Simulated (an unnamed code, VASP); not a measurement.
**BP: VASP beside the unnamed code**

Contents of INCAR:

```
SYSTEM = BP
PREC     = Accurate       ! precision mode
ENCUT    = 420            ! plane-wave cutoff, eV
EDIFF    = 1E-6           ! SCF threshold, eV
ISMEAR   = 0              ! smearing method
SIGMA    = 0.02           ! smearing width, eV
LREAL    = .FALSE.        ! projectors in reciprocal space
LASPH    = .TRUE.         ! aspherical terms in the spheres
NELM     = 120            ! most SCF steps
ALGO     = Normal         ! electronic algorithm
ISIF     = 2              ! what is computed and relaxed
LWAVE    = .FALSE.        ! write WAVECAR
LCHARG   = .FALSE.        ! write CHGCAR
LDIPOL   = .TRUE.       
IDIPOL   = 3            
DIPOL    = 0.5 0.5 0.500
GGA      = PE             ! functional
NBANDS   = 11             ! bands
GGA_COMPAT= .FALSE.      
NELMDL   = -8
```

KPOINTS

```
regular mesh
0
G
  12 12 1
  0 0 0
```

The input POSCAR:

```
BP
1.0
    3.1590000000      0.0000000000      0.0000000000
   -1.5795000000      2.7357742506      0.0000000000
    0.0000000000      0.0000000000     28.0000000000
B P
1 1
Direct
    0.3333333333      0.6666666667      0.5153035714
    0.6666666667      0.3333333333      0.4846964286
```

Input for the unnamed code:

```yaml
crystal:
  lattice:
    - [3.159, 0.0, 0.0]
    - [-1.5795, 2.7357742506, 0.0]
    - [0.0, 0.0, 28.0]
  atoms:
    - { symbol: B, position: [0.3333333333, 0.6666666667, 0.5153035714] }
    - { symbol: P, position: [0.6666666667, 0.3333333333, 0.4846964286] }
  periodic: [true, true, false]
basis:
  ecutwfc: 420
kpoints:
  mp_grid: { grid: [12, 12, 1] }
hamiltonian:
  xc: pbe
scf:
  occupations: { method: gaussian, width: 0.02 }
output:
  forces: true
  stress: true
  eigenvalues: true
```

Alike in both runs: task single point; functional PBE; k mesh 12 × 12 × 1; occupations gaussian, width 0.02 eV; no spin polarisation.

|  | VASP | unnamed code |
| --- | --- | --- |
| version | VASP 6.6.1 | unnamed code |
| potentials or method | VASP PAW PBE potentials, release 64 (B, P) | scalar-relativistic, plane waves, PAW |
| plane-wave cutoff (eV) | 420 | 420 |
| valence electrons in the cell | 8 | 8 |

```tsv
	VASP	unnamed code	unnamed code less VASP
gap on the k mesh at the Fermi level (eV)	none	none	-
rms of the force components (eV/Å)	2.685	2.678	-0.0065
```

Atom by atom the forces differ by 0.006 eV/Å (rms over components). A gap of «none» marks a metal or a gap that the smearing closes. With one functional, cell and mesh, what is left measures potentials, basis and numerics.

Cost of the runs:

- unnamed code: 3.2 s of wall time on 1 thread of an AMD EPYC 7R43 (Zen 3), started by `dft run input.yaml --threads 1 --pin off --max-ram 3072MiB --backend cpu --events-out ev --progress --plain --runs-dir out`.

Each time is that of a single run on a shared host, so it is rough. A time includes anything else that the run computed. The unnamed code was a development build. These times show the scale of the cost.
